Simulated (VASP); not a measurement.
**InSb3: single point with PBE**

InSb3:

```
CELL_PARAMETERS angstrom
5.05679 0.00000 0.00000
0.00000 5.05679 0.00000
0.00000 0.00000 4.47880
ATOMIC_POSITIONS crystal
In 0.00000 0.00000 0.00000
Sb 0.50000 0.00000 0.50000
Sb 0.00000 0.50000 0.50000
Sb 0.50000 0.50000 0.00000
```

```json
{
 "Program": "VASP 6.6.1",
 "Task": "single point",
 "Functional": "PBE",
 "Potentials or basis": "VASP PAW PBE potentials, release 64 (In_d, Sb)",
 "Cutoff": "520 eV",
 "k mesh": "10 × 10 × 10",
 "Occupations": "gaussian, width 0.15 eV",
 "Spin": "no spin polarisation",
 "Dipole correction": "no",
 "Further INCAR settings": "ALGO = Normal; EDIFF = 1e-07; NBANDS = 22"
}
```

```json
{
  "Pressure": "-1.4 GPa",
  "Band gap on the k mesh": "zero (bands 14 and 15 overlap by 3.69 eV)"
}
```

Stress tensor (GPa, compression positive):
```
-1.27  0.00  0.00
 0.00 -1.27  0.00
 0.00  0.00 -1.70
```

Levels at points of the mesh, in eV from the Fermi level:
| k point | band 10 | band 11 | band 12 | band 13 | band 14 | band 15 | band 16 | band 17 | band 18 | band 19 |
| --- | --- | --- | --- | --- | --- | --- | --- | --- | --- | --- |
| (0.00, 0.00, 0.00) | -4.37 | -3.39 | -3.38 | 0.05 | 0.05 | 0.62 | 1.94 | 2.23 | 2.23 | 3.90 |
| (0.50, 0.00, 0.00) | -3.22 | -2.36 | -2.20 | -1.37 | -0.53 | -0.46 | 1.52 | 2.16 | 2.21 | 2.83 |
| (0.50, 0.50, 0.00) | -1.53 | -0.80 | -0.80 | -0.80 | -0.58 | -0.58 | 0.62 | 1.79 | 2.22 | 2.47 |
| (0.00, 0.00, 0.50) | -2.67 | -2.67 | -1.98 | -1.98 | -1.47 | -1.10 | 1.57 | 1.57 | 2.24 | 2.38 |
| (0.50, 0.00, 0.50) | -2.79 | -1.95 | -1.88 | -1.37 | -1.20 | -1.08 | -0.93 | 0.95 | 3.36 | 3.52 |
| (0.50, 0.50, 0.50) | -4.79 | -4.79 | -4.61 | -4.59 | 2.59 | 2.67 | 3.49 | 3.49 | 4.00 | 6.07 |

It took 5.8 min on 1 thread of AMD EPYC 7R43 64-Core Processor (Zen 3), on a shared host, peak memory 0.4 GiB.

Caveat: spin-orbit coupling is left out, which moves the levels of the heavy elements.
